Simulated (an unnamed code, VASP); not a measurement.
**Two plane-wave programs on GaN**

```
Ga N
1.0
     3.18000    0.00000    0.00000
    -1.59000    2.75396    0.00000
     0.00000    0.00000    5.16600
Ga N
2 2
Direct
  0.66667 0.33333 0.50000
  0.33333 0.66667 0.00000
  0.66667 0.33333 0.87500
  0.33333 0.66667 0.37500
```

Alike in both runs: functional PBEsol; k mesh 10 × 10 × 5; occupations fermi-dirac, width 0.05 eV; non-collinear spin, spin-orbit coupling.

|  | VASP | unnamed code |
| --- | --- | --- |
| version | VASP 6.6.1 | unnamed code |
| potentials or method | VASP PAW PBE potentials, release 64 (Ga_d, N) | unnamed-code PAW |
| plane-wave cutoff (eV) | 520 | 420 |
| valence electrons in the cell | 36 | 36 |
| task | single point | band structure |

VASP gave:

* pressure (GPa): 0.8
* traceless stress, the component that is largest in VASP (GPa): 1.41
* rms of the force components (eV/Å): 0.076

Problem. Which values does the unnamed code return?

Solution. Pressure (GPa): 1.0; traceless stress, the component that is largest in VASP (GPa): 1.40; rms of the force components (eV/Å): 0.077.

VASP's potentials were made for PBE, not for PBEsol. Atom by atom the forces differ by 0.001 eV/Å (rms over components). With one functional, cell and mesh, what is left measures potentials, basis and numerics.

Run times:

- unnamed code: 15 s of wall time on 2 threads of an Intel Xeon 6975P-C (Granite Rapids), started by `dft run input.yaml --threads 2 --pin off --max-ram 5120MiB --backend cpu --events-out ev --progress --plain --runs-dir out`.

Each run was timed once on a shared host, so it is rough. A run may also have computed things that aren't shown. The unnamed code was a development build.
